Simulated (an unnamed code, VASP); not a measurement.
Two plane-wave programs on PbO2

```
CELL_PARAMETERS angstrom
4.28769 0.00000 0.00000
0.00000 2.80213 4.28737
0.00000 -2.80213 4.28737
ATOMIC_POSITIONS crystal
Pb 0.00000 0.09239 0.09239
Pb 0.50000 0.59239 0.59239
O 0.90669 0.46553 0.13220
O 0.40669 0.63220 0.96553
O 0.59331 0.96553 0.63220
O 0.09331 0.13220 0.46553
```

Alike in both runs: task relaxation of cell and atoms; functional PBE; k mesh 4 × 4 × 4; occupations gaussian, width 0.1 eV; no spin polarisation.

|  | VASP | unnamed code |
| --- | --- | --- |
| version | VASP 6.6.1 | unnamed code |
| potentials or method | VASP PAW PBE potentials, release 64 (Pb_d, O) | scalar-relativistic, plane waves, PAW |
| plane-wave cutoff (eV) | 600 | 420 |
| valence electrons in the cell | 52 | 52 |

The unnamed code gave:

```
relaxed volume (Å³/atom)                                                      : 18.20
relaxed length of the cell vector where the two differ most in proportion (Å) : 4.484
```

Task: Estimate VASP's values.

Result: Relaxed volume (Å³/atom): 13.46; relaxed length of the cell vector where the two differ most in proportion (Å): 3.803.

One of these differences is far larger than is usual between the two programs; its cause wasn't traced.

The k mesh is coarse, so the values compare programs but aren't converged. Spin-orbit coupling is off throughout. Noted on VASP's run: the volume moved by over 15 %.

Time and hardware:

- unnamed code: 103 s of wall time on 1 thread of an Intel Xeon Platinum 8375C (Ice Lake), started by `dft run input.yaml --threads 1 --pin off --max-ram 2560MiB --backend cpu --events-out ev --progress --plain --runs-dir out`.

Each time is that of a single run on a host shared with other jobs, which can slow it. The unnamed code's time covers its whole relaxation, of 18 steps. The unnamed code was a development build.
